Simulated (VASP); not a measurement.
Input of a VASP 6.6.1 run:

The input INCAR:

```
SYSTEM = CsSi4Sb2
PREC = Accurate
ENCUT = 500
EDIFF = 1E-6
ISMEAR = 0
SIGMA = 0.2
LREAL = .FALSE.
LASPH = .TRUE.
NELM = 120
ALGO = Normal
ISIF = 2
LWAVE = .FALSE.
LCHARG = .TRUE.
GGA = PE
LELF = .TRUE.
LVHAR = .TRUE.
NBANDS = 26
GGA_COMPAT = .FALSE.
```

The input KPOINTS:

```
regular mesh
0
G
  3 3 3
  0 0 0
```

POSCAR

```
CsSi4Sb2
1.0
    7.2303730228      0.0000000000      0.0000000000
    0.0000000000      7.2303730228      0.0000000000
    0.0000000000      0.0000000000      7.4906621833
Cs Si Sb
1 4 2
Direct
    0.0000000000      0.0000000000      0.0000000000
    0.6458173704      0.0000000000      0.5000000000
    0.3541826296      0.0000000000      0.5000000000
    0.0000000000      0.6458173704      0.5000000000
    0.0000000000      0.3541826296      0.5000000000
    0.0000000000      0.0000000000      0.5000000000
    0.5000000000      0.5000000000      0.5000000000
```

Potentials or basis: VASP PAW PBE potentials, release 64 (Cs_sv, Si, Sb).

Run with:

```bash
$ cat potpaw_PBE.64/Cs_sv/POTCAR potpaw_PBE.64/Si/POTCAR potpaw_PBE.64/Sb/POTCAR > POTCAR
$ mpirun -np 1 vasp_std > vasp.out
```

(1) What does it give for the largest force?

(2) Predict the band gap on the k mesh.

Answers

(1) 0.006 eV/Å.

(2) zero (an odd number of electrons rules out a gap without spin polarisation).

Caveat: spin-orbit coupling is left out, which moves the levels of the heavy elements; an odd number of electrons without spin polarisation forces a metal; a magnetic or distorted state may lie lower.

The PBE single point behind this (7 atoms in its input) took 73 s of wall time on one MPI rank of Intel Xeon 8481C. The host was shared, so the time is rough.
